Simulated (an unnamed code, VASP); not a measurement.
# Si8Ni4B: VASP beside the unnamed code

```
Si Ni B
1.0
     5.44288    0.00000    0.00000
     0.00000    5.44288    0.00000
     0.00000    0.00000    5.44288
Si Ni B
8 4 1
Direct
  0.19880 0.29260 0.29291
  0.25313 0.74900 0.74943
  0.74185 0.23769 0.74986
  0.74219 0.74908 0.23845
  0.24550 0.24585 0.73846
  0.24530 0.73805 0.24644
  0.75322 0.24578 0.24618
  0.72373 0.76758 0.76799
  0.01479 0.99758 0.99804
  0.96855 0.52209 0.52299
  0.49367 0.99756 0.47700
  0.49365 0.47691 0.99804
  0.40365 0.08796 0.08816
```

Alike in both runs: task single point; functional LDA; k mesh 3 × 3 × 3; occupations methfessel-paxton of order 1, width 0.1 eV; no spin polarisation.

```csv
,VASP,unnamed code
version,VASP 6.6.1,unnamed code
potentials or method,"VASP PAW LDA potentials, release 64 (Si, Ni, B), cutoff 520 eV",plane-wave PAW DFT
valence electrons in the cell,75,107
```

The unnamed code gave:

| Quantity | Value |
| --- | --- |
| rms of the force components (eV/Å) | 0.068 |

Question: Estimate VASP's values.

Answer: rms of the force components (eV/Å): 0.061.

LDA's correlation is that of Perdew and Zunger in VASP and of Perdew and Wang (1992) in the unnamed code. Atom by atom the forces differ by 0.011 eV/Å (rms over components). VASP's potentials hold 75 valence electrons a cell and the unnamed code's 107, so a difference there can come from the potentials and not from the codes.

The k mesh is coarse, so the values compare programs but aren't converged.

Cost of the runs:

- unnamed code: 2.2 s of wall time on 8 threads of an Intel Xeon Platinum 8488C (Sapphire Rapids), started by `dft run input.yaml --threads 8 --pin off --max-ram 19783MiB --backend cpu --events-out ev --progress --plain --runs-dir out`.

Each time is that of a single run on a shared host, so it is rough. A time includes anything else that the run computed. The unnamed code was a development build.
